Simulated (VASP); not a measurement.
Wanted: the native input for a VASP 6.6.1 run.

| Item | Value |
| --- | --- |
| Task | single point |
| Functional | PBE |
| Dispersion | D3(BJ) |
| Potentials or basis | VASP PAW PBE potentials, release 64 (W_sv, C) |
| Cutoff | 520 eV |
| k mesh | 4 × 3 × 1 |
| Occupations | gaussian, width 0.1 eV |
| Spin | no spin polarisation |
| Dipole correction | yes |
| Further INCAR settings | LREAL = Auto; ALGO = Fast; EDIFF = 1e-07; NBANDS = 166 |

The structure of WC lies in POSCAR:

```
WC
1.0
    5.8038113749      0.0000000000      0.0000000000
   -2.9019056875      7.5735822842      0.0000000000
    0.0000000000      0.0000000000     25.7021597246
W C
16 16
Direct
    0.8601095922      0.7202191844      0.3112578898
    0.8601095922      0.2202191844      0.3112578898
    0.3601095922      0.7202191844      0.3112578898
    0.3601095922      0.2202191844      0.3112578898
    0.7202191845      0.4404383689      0.3844001323
    0.7202191844      0.9404383689      0.3844001323
    0.2202191844      0.4404383689      0.3844001323
    0.2202191844      0.9404383689      0.3844001323
    0.5806482112      0.1603555574      0.4584100970
    0.5795100652      0.6609869417      0.4581971472
    0.0805931706      0.1604280171      0.4584648416
    0.0815563970      0.6609402379      0.4581284927
    0.4384879719      0.8773366563      0.5315599855
    0.4391426837      0.3777155438      0.5303399097
    0.9368819520      0.8732976061      0.5297571826
    0.9392864516      0.3777611791      0.5302686244
    0.0034611909      0.0069223818      0.3234482635
    0.0034611909      0.5069223818      0.3234482635
    0.5034611909      0.0069223818      0.3234482635
    0.5034611909      0.5069223818      0.3234482635
    0.8635707832      0.7271415663      0.3965905060
    0.8635707832      0.2271415663      0.3965905060
    0.3635707831      0.7271415663      0.3965905060
    0.3635707831      0.2271415663      0.3965905060
    0.7228049021      0.4452097006      0.4690992337
    0.7227928531      0.9449194009      0.4699274851
    0.2228133258      0.4451900687      0.4692494069
    0.2234045041      0.9450261652      0.4699087948
    0.5922985099      0.1853743491      0.5415392294
    0.5912937104      0.6746605437      0.5414092583
    0.0905412390      0.1818084831      0.5420545938
    0.0870251682      0.6746894953      0.5412433943
```

One way to write it, as run:

INCAR

```
  ALGO = Fast
  DIPOL = 0.5 0.5 0.427
  EDIFF = 1E-7
  ENCUT = 520
  GGA = PE
  IDIPOL = 3
  ISIF = 2
  ISMEAR = 0
  IVDW = 12
  KPAR = 4
  LASPH = True
  LCHARG = False
  LDIPOL = True
  LREAL = Auto
  LWAVE = False
  NBANDS = 166
  NELM = 80
  PREC = Accurate
  SIGMA = 0.1
```

KPOINTS

```
k-points
0
Gamma
  4 3 1
```

Potentials or basis: VASP PAW PBE potentials, release 64 (W_sv, C).

Run with:

```bash
$ cat potpaw_PBE.64/W_sv/POTCAR potpaw_PBE.64/C/POTCAR > POTCAR
$ mpirun -np 4 vasp_std > vasp.out
```

It gave:

```
Largest force              : 1.580 eV/Å
Band gap on the k mesh     : zero (bands 144 and 145 overlap by 0.71 eV)
Dispersion energy per atom : -0.318 eV
```

Caveat: spin-orbit coupling is left out, which moves the levels of the heavy elements.

Run time: 42 min on 4 MPI ranks on Oxide Virtual Turin-like Processor, with other jobs on the host, peak memory 1.6 GiB a rank.
